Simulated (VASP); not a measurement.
A run of VASP 6.6.1 is set up as follows.

Contents of INCAR:

```
SYSTEM = TaS2
PREC = Accurate
ENCUT = 520
EDIFF = 1E-6
ISMEAR = 0
SIGMA = 0.05
LREAL = .FALSE.
LASPH = .TRUE.
NELM = 150
ALGO = Normal
ISIF = 2
LWAVE = .FALSE.
LCHARG = .TRUE.
ISPIN = 2
MAGMOM = 0.72 -0.72 -0.08 0.08 -0.08 0.08
LORBIT = 11
LMAXMIX = 4
LDAU = .TRUE.
LDAUTYPE = 2
LDAUL = 2 -1
LDAUU = 8 0
LDAUJ = 0 0
LDAUPRINT = 1
LELF = .TRUE.
LVHAR = .TRUE.
NBANDS = 36
```

Contents of KPOINTS:

```
Automatic mesh
0
G
  7 7 2
  0 0 0
```

File POSCAR:

```
TaS2
1.0
    3.3140005200      0.0000000000      0.0000000000
   -1.6570002600      2.8700086400      0.0000000000
    0.0000000000      0.0000000000     12.0969990500
Ta S
2 4
Direct
    0.0000000000      0.0000000000      0.2500000000
    0.0000000000      0.0000000000      0.7500000000
    0.3333333333      0.6666666667      0.1212000000
    0.6666666667      0.3333333333      0.6212000000
    0.3333333333      0.6666666667      0.3788000000
    0.6666666667      0.3333333333      0.8788000000
```

Potentials or basis: VASP PAW LDA potentials, release 64 (Ta_pv, S).

The run is started by

```sh
$ cat potpaw_LDA.64/Ta_pv/POTCAR potpaw_LDA.64/S/POTCAR > POTCAR
$ mpirun -np 1 vasp_std > vasp.out
```

Task: Estimate the pressure.

Result: 5.8 GPa.

Task: Estimate the net moment.

Result: 0.00 μB per cell.

Task: Estimate the band gap on the k mesh.

Result: Zero (filled and empty bands overlap).

Stress tensor (GPa, compression positive):
```
5.93 0.00 0.00
0.00 5.93 0.00
0.00 0.00 5.67
```

Caveat: the cell stands under pressure; spin-orbit coupling is left out, which moves the levels of the heavy elements.

Cost: the LDA+U single point behind this (6 atoms in its input) needed 2 min (wall time) on one MPI rank of AMD EPYC 9R45 (Zen 5). The host was shared with other jobs.
